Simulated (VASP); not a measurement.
Input of a VASP 6.6.1 run:

INCAR

```
SYSTEM = NiO
PREC = Accurate
ENCUT = 520
EDIFF = 1E-6
ISMEAR = 0
SIGMA = 0.05
LREAL = .FALSE.
LASPH = .TRUE.
NELM = 100
ALGO = Normal
ISIF = 2
LWAVE = .FALSE.
LCHARG = .FALSE.
GGA = PE
NBANDS = 15
```

The input KPOINTS:

```
regular mesh
0
G
  14 14 14
  0 0 0
```

The input POSCAR:

```
NiO
1.0
    0.0000000000      2.1084194085      2.1084194085
    2.1084194085      0.0000000000      2.1084194085
    2.1084194085      2.1084194085      0.0000000000
Ni O
1 1
Direct
    0.0000000000      0.0000000000      0.0000000000
    0.5000000000      0.5000000000      0.5000000000
```

Potentials or basis: VASP PAW PBE potentials, release 64 (Ni, O).

Launch:

```sh
$ cat potpaw_PBE.64/Ni/POTCAR potpaw_PBE.64/O/POTCAR > POTCAR
$ mpirun -np 1 vasp_std > vasp.out
```

**Question.** Estimate the pressure.

**Answer.** -7.5 GPa.

**Question.** What does it give for the band gap on the k mesh?

**Answer.** Zero (band 8 reaches 8.68 eV, above the bottom of band 9 at 5.97 eV).

Caveat: the run has no spin polarisation; semilocal functionals often make such compounds metallic where correlation or magnetic order opens a gap, which also shifts bond lengths. With open d or f shells a metallic result of PBE can be an artefact of self-interaction; +U or a hybrid may open a gap.

The PBE single point behind this (2 atoms in its input) took 12 s of wall time on one MPI rank of Intel Xeon 6975P-C (Granite Rapids). The host was shared with other jobs.
